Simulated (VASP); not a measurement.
# Hg2H3F (R-3m) in VASP: further runs

Hg2H3F is run at these levels: PBE; tasks: single point, relaxation of cell and atoms.

Everything below comes from runs of VASP 6.6.1. Logs are shortened: lines on timing, memory, paths and dates and some standing lists are left out, and cuts for length are marked.

## Step 1: The cell of the first run

It takes space group R-3m (No. 166, trigonal). The conventional cell has a = 6.243 Å, b = 6.243 Å, c = 8.060 Å, α = 90.00°, β = 90.00°, γ = 120.00°. Within 2.4 Å of Hg (site symmetry 3m) lie 3 H at 1.84 Å and 1 F at 2.33 Å. Within 2.4 Å of H (site symmetry 2/m) lie 2 Hg at 1.84 Å. F (site symmetry -3m) has 2 Hg at 2.33 Å and 12 H at 3.12 to 3.24 Å within 3.3 Å.

The cell was generated, and may not be a known phase.

## Step 2: Single point, PBE

INCAR reads:

```
SYSTEM = Hg2H3F
PREC = Accurate
ENCUT = 600
EDIFF = 1E-6
ISMEAR = 0
SIGMA = 0.15
LREAL = .False.
LASPH = .True.
NELM = 120
ALGO = Normal
ISIF = 2
LWAVE = .False.
LCHARG = .False.
GGA = PE
NBANDS = 26
GGA_COMPAT = .False.
```

KPOINTS reads:

```
regular mesh
0
Gamma
  3 3 3
  0 0 0
```

POSCAR reads:

```
Hg2H3F
1.0
    3.1213075028      1.8020877270      2.6867531543
   -3.1213075028      1.8020877270      2.6867531543
    0.0000000000     -3.6041754539      2.6867531543
Hg H F
2 3 1
Direct
    0.7894238176      0.7894238176      0.7894238176
    0.2105761824      0.2105761824      0.2105761824
    0.0000000000      0.5000000000      0.0000000000
    0.0000000000      0.0000000000      0.5000000000
    0.5000000000      0.0000000000      0.0000000000
    0.5000000000      0.5000000000      0.5000000000
```

Potentials or basis: VASP PAW PBE potentials, release 64 (Hg, H, F).

Command:

```sh
cat potpaw_PBE.64/Hg/POTCAR potpaw_PBE.64/H/POTCAR potpaw_PBE.64/F/POTCAR > POTCAR
mpirun -np 1 vasp_std > vasp.out
```

OUTCAR:

```text
SYSTEM = Hg2H3F
   PREC = Accurate
   ENCUT = 600
   EDIFF = 1E-6
   ISMEAR = 0
   LREAL = .False.
   LASPH = .True.
   NELM = 120
   ISIF = 2
   GGA = PE

 ion  position               nearest neighbor table
   1  0.789  0.789  0.789-   3 1.84   5 1.84   4 1.84   6 2.33   2 3.39   2 3.67   2 3.67   2 3.67

   2  0.211  0.211  0.211-   3 1.84   5 1.84   4 1.84   6 2.33   1 3.39   1 3.67   1 3.67   1 3.67

   3  0.000  0.500  0.000-   1 1.84   2 1.84
   4  0.000  0.000  0.500-   1 1.84   2 1.84
   5  0.500  0.000  0.000-   1 1.84   2 1.84
   6  0.500  0.500  0.500-   1 2.33   2 2.33

  LATTYP: Found a trigonal (rhomboedric) cell.
 ALAT       =     4.4954113510
 COS(alpha) =     0.0358064264

  Lattice vectors:

 A1 = (   3.1213075028,   1.8020877270,   2.6867531543)
 A2 = (  -3.1213075028,   1.8020877270,   2.6867531543)
 A3 = (   0.0000000000,  -3.6041754539,   2.6867531543)

Analysis of symmetry for initial positions (statically):
=====================================================================
 Subroutine PRICEL returns:
 Original cell was already a primitive cell.

 Routine SETGRP: Setting up the symmetry group for a
 trigonal (rhombohedral) supercell.

 Subroutine GETGRP returns: Found 12 space group operations
 (whereof 12 operations were pure point group operations)
 out of a pool of 12 trial point group operations.

The static configuration has the point symmetry D_3d.

Analysis of symmetry for dynamics (positions and initial velocities):
=====================================================================
 Subroutine PRICEL returns:
 Original cell was already a primitive cell.

 Routine SETGRP: Setting up the symmetry group for a
 trigonal (rhombohedral) supercell.

 Subroutine GETGRP returns: Found 12 space group operations
 (whereof 12 operations were pure point group operations)
 out of a pool of 12 trial point group operations.

The dynamic configuration has the point symmetry D_3d.

 Subroutine INISYM returns: Found 12 space group operations
 (whereof 12 operations are pure point group operations),
 and found     1 'primitive' translations

----------------------------------------------------------------------------------------

                                     Primitive cell

  volume of cell :      90.6758

  direct lattice vectors                    reciprocal lattice vectors
     3.121307503  1.802087727  2.686753154     0.160189280  0.092485324  0.124065485
    -3.121307503  1.802087727  2.686753154    -0.160189280  0.092485324  0.124065485
     0.000000000 -3.604175454  2.686753154     0.000000000 -0.184970647  0.124065485

  length of vectors
     4.495411351  4.495411351  4.495411351     0.222724909  0.222724909  0.222724909

  position of ions in fractional coordinates (direct lattice)
     0.789423818  0.789423818  0.789423818
     0.210576182  0.210576182  0.210576182
     1.000000000  0.500000000  0.000000000
     0.000000000  0.000000000  0.500000000
     0.500000000  1.000000000  0.000000000
     0.500000000  0.500000000  0.500000000

  ion indices of the primitive-cell ions
   primitive index   ion index
                 1           1
                 2           2
                 3           3
                 4           4
                 5           5
                 6           6

----------------------------------------------------------------------------------------

 KPOINTS: regular mesh

Automatic generation of k-mesh.
 Grid dimensions read from file:
 generate k-points for:    3    3    3

 Generating k-lattice:

  Cartesian coordinates                     Fractional coordinates (reciprocal lattice)
     0.053396427  0.030828441  0.041355162     0.333333333  0.000000000  0.000000000
    -0.053396427  0.030828441  0.041355162     0.000000000  0.333333333  0.000000000
     0.000000000 -0.061656882  0.041355162     0.000000000  0.000000000  0.333333333

  Length of vectors
     0.074241636  0.074241636  0.074241636

  Shift w.r.t. Gamma in fractional coordinates (k-lattice)
     0.000000000  0.000000000  0.000000000

 Subroutine IBZKPT returns following result:
 ===========================================

 Found      6 irreducible k-points:

 Following reciprocal coordinates:
            Coordinates               Weight
  0.000000  0.000000  0.000000      1.000000
  0.333333 -0.000000  0.000000      6.000000
  0.333333  0.333333  0.000000      6.000000
 -0.333333  0.333333  0.000000      6.000000
  0.333333  0.333333  0.333333      2.000000
 -0.333333  0.333333  0.333333      6.000000
   k-points           NKPTS =      6   k-points in BZ     NKDIM =      6   number of bands    NBANDS=     26
   number of dos      NEDOS =    301   number of ions     NIONS =      6
   total plane-waves  NPLWV =  46656
   dimension x,y,z NGX =    36 NGY =   36 NGZ =   36
   dimension x,y,z NGXF=    72 NGYF=   72 NGZF=   72
   ions per type =               2   3   1
   NGX,Y,Z   is equivalent  to a cutoff of  13.31, 13.31, 13.31 a.u.
   NGXF,Y,Z  is equivalent  to a cutoff of  26.63, 26.63, 26.63 a.u.
 SYSTEM =  Hg2H3F
   PREC   = accura    normal or accurate (medium, high low for compatibility)
   ISTART =      0    job   : 0-new  1-cont  2-samecut
   ICHARG =      2    charge: 1-file 2-atom 10-const
   ISPIN  =      1    spin polarized calculation?
   LNONCOLLINEAR =      F non collinear calculations
   LSORBIT =      F    spin-orbit coupling
   LASPH  =      T    aspherical Exc in radial PAW
   ENCUT  =  600.0 eV  44.10 Ry    6.64 a.u.   8.98  8.98  8.98*2*pi/ulx,y,z
   NELM   =    120;   NELMIN=  2; NELMDL= -5     # of ELM steps
   EDIFF  = 0.1E-05   stopping-criterion for ELM
   LREAL  =      F    real-space projection
   EDIFFG = 0.1E-04   stopping-criterion for IOM
   NSW    =      0    number of steps for IOM
   IBRION =     -1    ionic relax: 0-MD 1-quasi-New 2-CG
   NFREE  =      0    steps in history (QN), initial steepest desc. (CG)
   ISIF   =      2    stress and relaxation
   ISYM   =      2    0-nonsym 1-usesym 2-fastsym
   POTIM  = 0.5000    time-step for ionic-motion
   TEBEG  =    0.0;   TEEND  =   0.0 temperature during run
   PSTRESS=    0.0 pullay stress
   NELECT =      34.0000    total number of electrons
   NUPDOWN=      -1.0000    fix difference up-down
   EMIN   =  10.00;   EMAX   =-10.00  energy-range for DOS
   EFERMI =   0.00;   METHOD = LEGACY
   ISMEAR =     0;   SIGMA  =   0.15  broadening in eV -4-tet -1-fermi 0-gaus
   EFERMI_NEDOS =   21; number of points for ismear=-14 and -15
   IALGO  =     38    algorithm
   IMIX   =      4    mixing-type and parameters
     AMIX     =   0.40;   BMIX     =  1.00
     AMIX_MAG =   1.60;   BMIX_MAG =  1.00
  volume/ion in A,a.u.               =      15.11       101.99
  Fermi-wavevector in a.u.,A,eV,Ry     =   1.180513  2.230845 18.961216  1.393610
  Thomas-Fermi vector in A             =   2.316804
   LORBIT       =      0    0 simple, 1 ext, 2 COOP (PROOUT), +10 PAW based schemes
   GGA     = PE    functional components
   LHFCALC =     F    Hartree Fock is set to
   AEXX    =    0.0000 exact exchange contribution
   IVDW    =     0    specifies the selected vdW correction
   LEPSILON=     F    determine dielectric tensor
   LRPA    =     F    only Hartree local field effects (RPA)
 non-spin polarized calculation
 Gauss-broadening in eV      SIGMA  =   0.15
  energy-cutoff  :      600.00
  volume of cell :       90.68
 maximum number of plane-waves:      3050
   NGX = 17   NGY = 17   NGZ = 17

 number of electron      34.0000004 magnetization

 Free energy of the ion-electron system (eV)
  ---------------------------------------------------
  ext. energy  EPLUGINS =         0.00000000
  ---------------------------------------------------
  free energy    TOTEN  =       -12.49270507 eV

  energy without entropy =      -12.48007520  energy(sigma->0) =      -12.48639013

 E-fermi :  -1.1118     XC(G=0):  -8.8486

 val. band max:       -1.2555804293   @ k =   0.3333  -0.0000   0.0000
 cond. band min:      -1.0444937399   @ k =   0.3333   0.3333   0.3333
 fundamental gap:      0.2110866895
 Fermi energy:        -1.1117993381

 k-point     1 :       0.0000    0.0000    0.0000
  band No.  band energies     occupation
      1     -21.8058      2.00000
      2      -8.4751      2.00000
      3      -7.8371      2.00000
      4      -7.8371      2.00000
      5      -6.9243      2.00000
      6      -6.9107      2.00000
[... 18 lines left out ...]
     25      10.3170      0.00000
     26      10.3177      0.00000

 k-point     2 :       0.3333   -0.0000    0.0000
  band No.  band energies     occupation
      1     -21.8022      2.00000
      2      -8.2152      2.00000
      3      -7.8888      2.00000
      4      -7.8809      2.00000
      5      -7.1547      2.00000
      6      -6.7935      2.00000
[... 18 lines left out ...]
     25       9.8447      0.00000
     26      10.8661      0.00000

 k-point     3 :       0.3333    0.3333    0.0000
  band No.  band energies     occupation
      1     -21.7992      2.00000
      2      -8.1474      2.00000
      3      -7.9578      2.00000
      4      -7.9432      2.00000
      5      -7.1612      2.00000
      6      -6.6720      2.00000
[... 18 lines left out ...]
     25      10.9212      0.00000
     26      11.2580      0.00000

 k-point     4 :      -0.3333    0.3333    0.0000
  band No.  band energies     occupation
      1     -21.7995      2.00000
      2      -8.0906      2.00000
      3      -7.9633      2.00000
      4      -7.9493      2.00000
      5      -6.8453      2.00000
      6      -6.7639      2.00000
[... 18 lines left out ...]
     25       9.8935      0.00000
     26      11.3078      0.00000

 k-point     5 :       0.3333    0.3333    0.3333
  band No.  band energies     occupation
      1     -21.7968      2.00000
      2      -7.9654      2.00000
      3      -7.9562      2.00000
      4      -7.9562      2.00000
      5      -6.7799      2.00000
      6      -6.7799      2.00000
[... 18 lines left out ...]
     25      10.6119      0.00000
     26      12.2727      0.00000

 k-point     6 :      -0.3333    0.3333    0.3333
  band No.  band energies     occupation
      1     -21.7967      2.00000
      2      -8.0572      2.00000
      3      -7.9775      2.00000
      4      -7.9203      2.00000
      5      -7.1792      2.00000
      6      -6.7130      2.00000
[... 18 lines left out ...]
     25      11.1146      0.00000
     26      12.7595      0.00000

------------------------ aborting loop because EDIFF is reached ----------------------------------------

  FORCE on cell =-STRESS in cart. coord.  units (eV):
  Direction    XX          YY          ZZ          XY          YZ          ZX
  --------------------------------------------------------------------------------------
  -------------------------------------------------------------------------------------
  Total       -0.0351374     -0.0351374      0.3813981      0.0000000      0.0000000      0.0000000
  in kB       -0.6208522     -0.6208522      6.7390337      0.0000000      0.0000000      0.0000000
  external PRESSURE =       1.8324431 kB  Pullay stress =       0.0000000 kB

 VOLUME and BASIS-vectors are now :
 -----------------------------------------------------------------------------
  energy-cutoff  :      600.00
  volume of cell :       90.68
      direct lattice vectors                 reciprocal lattice vectors
     3.121307503  1.802087727  2.686753154     0.160189280  0.092485324  0.124065485
    -3.121307503  1.802087727  2.686753154    -0.160189280  0.092485324  0.124065485
     0.000000000 -3.604175454  2.686753154     0.000000000 -0.184970647  0.124065485

 POSITION                                       TOTAL-FORCE (eV/Angst)
 -----------------------------------------------------------------------------------
      0.00000      0.00000      6.36296         0.000000      0.000000      0.054408
      0.00000      0.00000      1.69730         0.000000     -0.000000     -0.054408
     -1.56065      0.90104      1.34338        -0.000000      0.000000      0.000000
      0.00000     -1.80209      1.34338         0.000000      0.000000      0.000000
      1.56065      0.90104      1.34338        -0.000000      0.000000     -0.000000
      0.00000      0.00000      4.03013         0.000000     -0.000000     -0.000000
 -----------------------------------------------------------------------------------
    total drift:                               -0.000000      0.000000     -0.000000

  FREE ENERGIE OF THE ION-ELECTRON SYSTEM (eV)
  ---------------------------------------------------
  free  energy   TOTEN  =       -12.4927050660 eV

  energy  without entropy=      -12.4800752016  energy(sigma->0) =      -12.48639013
```

Wall time 19 s (1 thread of Intel Xeon 8481C, shared host); peak memory 0.21 GiB.

Results:

```yaml
Free_energy: -12.4927 eV
Pressure: 0.2 GPa
Largest_force: 0.054 eV/Å
Band_gap_on_the_k_mesh: 0.21 eV (least direct gap 0.55 eV)
```

Forces in eV/Å, atoms in the order of the input:
```
Hg   0.000  0.000  0.054
Hg   0.000  0.000 -0.054
H    0.000  0.000  0.000
H    0.000  0.000  0.000
H    0.000  0.000  0.000
F    0.000  0.000  0.000
```

Caveat: the k points lie up to 0.47 Å⁻¹ apart; spin-orbit coupling is left out, which moves the levels of the heavy elements.

## Step 3: Relaxation of cell and atoms, PBE

This run uses another cell than the first one, of 17.55 Å³/atom.

INCAR reads:

```
  PREC = Accurate
  ENCUT = 600
  EDIFF = 1E-7
  ISMEAR = 0
  SIGMA = 0.15
  LREAL = F
  LASPH = T
  NELM = 120
  ALGO = Normal
  ISIF = 3
  LWAVE = F
  LCHARG = F
  GGA = PE
  IBRION = 2
  NSW = 36
  EDIFFG = -0.08
  GGA_COMPAT = F
  NELMIN = 4
```

KPOINTS reads:

```
Automatic mesh
0
Gamma
  3 3 3
```

POSCAR reads:

```
Hg2H3F
1.0
    3.4979708400      2.0195544100      2.4836780200
   -3.4979708400      2.0195544100      2.4836780200
    0.0000000000     -4.0391088200      2.4836780200
Hg H F
2 3 1
Direct
    0.7708021400      0.7708021400      0.7708021400
    0.2291978600      0.2291978600      0.2291978600
    0.0000000000      0.5000000000      0.0000000000
    0.0000000000      0.0000000000      0.5000000000
    0.5000000000      0.0000000000      0.0000000000
    0.5000000000      0.5000000000      0.5000000000
```

Potentials or basis: VASP PAW PBE potentials, release 64 (Hg, H, F).

Command:

```sh
cat potpaw_PBE.64/Hg/POTCAR potpaw_PBE.64/H/POTCAR potpaw_PBE.64/F/POTCAR > POTCAR
mpirun -np 1 vasp_std > vasp.out
```

OUTCAR:

```text
PREC = Accurate
   ENCUT = 600
   EDIFF = 1E-7
   ISMEAR = 0
   LREAL = F
   LASPH = T
   NELM = 120
   ISIF = 3
   GGA = PE
   IBRION = 2
   NSW = 36
   EDIFFG = -0.08
   NELMIN = 4

 ion  position               nearest neighbor table
   1  0.771  0.771  0.771-   6 2.02   5 2.07   3 2.07   4 2.07   2 3.42
   2  0.229  0.229  0.229-   6 2.02   5 2.07   3 2.07   4 2.07   1 3.42
   3  0.000  0.500  0.000-   1 2.07   2 2.07
   4  0.000  0.000  0.500-   1 2.07   2 2.07
   5  0.500  0.000  0.000-   1 2.07   2 2.07
   6  0.500  0.500  0.500-   1 2.02   2 2.02

  LATTYP: Found a trigonal (rhomboedric) cell.
 ALAT       =     4.7416301542
 COS(alpha) =    -0.0884463140
[... 177 lines left out ...]
  Direction    XX          YY          ZZ          XY          YZ          ZX
  --------------------------------------------------------------------------------------
  -------------------------------------------------------------------------------------
  Total       -5.4294167     -5.4294167     12.8033500      0.0000000      0.0000000     -0.0000000
  in kB      -82.6314683    -82.6314686    194.8569557      0.0000000      0.0000000     -0.0000000
  external PRESSURE =       9.8646729 kB  Pullay stress =       0.0000000 kB
[... 307 lines left out ...]
--------------------------------------- Ionic step        9  -------------------------------------------

 number of electron      34.0000000 magnetization

 Free energy of the ion-electron system (eV)
  ---------------------------------------------------
  ext. energy  EPLUGINS =         0.00000000
  ---------------------------------------------------
  free energy    TOTEN  =       -12.49780498 eV

  energy without entropy =      -12.48796139  energy(sigma->0) =      -12.49288319

 E-fermi :  -1.1278     XC(G=0):  -8.8431

 val. band max:       -1.2918910557   @ k =   0.3333  -0.0000   0.0000
 cond. band min:      -1.0317790253   @ k =   0.3333   0.3333   0.3333
 fundamental gap:      0.2601120305
 Fermi energy:        -1.1277795501

 k-point     1 :       0.0000    0.0000    0.0000
  band No.  band energies     occupation
      1     -21.7420      2.00000
      2      -8.5147      2.00000
      3      -7.8522      2.00000
      4      -7.8522      2.00000
      5      -6.9391      2.00000
      6      -6.9391      2.00000
[... 166 lines left out ...]
  FREE ENERGIE OF THE ION-ELECTRON SYSTEM (eV)
  ---------------------------------------------------
  free  energy   TOTEN  =       -12.4978049840 eV

  energy  without entropy=      -12.4879613903  energy(sigma->0) =      -12.49288319

 reached required accuracy - stopping structural energy minimisation
```

It took 2.9 min on 1 thread of Intel Xeon 8481C, shared host; peak memory 0.25 GiB.

What came out:

```
Free energy                           : -12.4978 eV
Relaxed volume                        : 15.12 Å³/atom
Relaxed cell                          : a = 4.495 Å, b = 4.495 Å, c = 4.495 Å, α = 88.42°, β = 88.42°, γ = 88.42°
Space group after relaxing (to 0.1 Å) : R-3m (No. 166)
Energy gained by relaxing             : 262.1 meV/atom
Ionic steps                           : 9
Pressure after relaxing               : 0.0 GPa
Largest force after relaxing          : 0.053 eV/Å
Band gap on the k mesh                : 0.26 eV (least direct gap 0.62 eV)
```

Forces in eV/Å, atoms in the order of the input:
```
Hg   0.000  0.000 -0.053
Hg   0.000  0.000  0.053
H    0.000  0.000  0.000
H    0.000  0.000  0.000
H    0.000  0.000  0.000
F    0.000  0.000  0.000
```

Step by step:
```csv
step,energy change (eV),largest force (eV/Å),pressure (GPa),volume (Å³)
1,0.0000,3.7210,0.99,105.27
2,-1.2393,0.1342,-5.33,106.19
3,-1.2428,0.1715,-5.35,106.20
4,-1.4970,0.2094,-2.99,97.42
5,-1.5587,0.2633,-0.77,92.13
6,-1.5598,0.2748,-0.34,91.28
7,-1.5597,0.2708,-0.49,91.56
8,-1.5699,0.1559,-0.26,91.09
9,-1.5724,0.0532,-0.04,90.73
```

Final structure:
```
Hg H F
1.0
     3.13431    1.80959    2.66601
    -3.13431    1.80959    2.66601
     0.00000   -3.61919    2.66601
Hg H F
2 3 1
Direct
  0.79367 0.79367 0.79367
  0.20633 0.20633 0.20633
  0.00000 0.50000 0.00000
  0.00000 0.00000 0.50000
  0.50000 0.00000 0.00000
  0.50000 0.50000 0.50000
```

Caveat: the k points lie up to 0.47 Å⁻¹ apart in the final cell; spin-orbit coupling is left out, which moves the levels of the heavy elements; the relaxation stopped at a loose force limit of 0.08 eV/Å, so its end isn't a converged minimum.
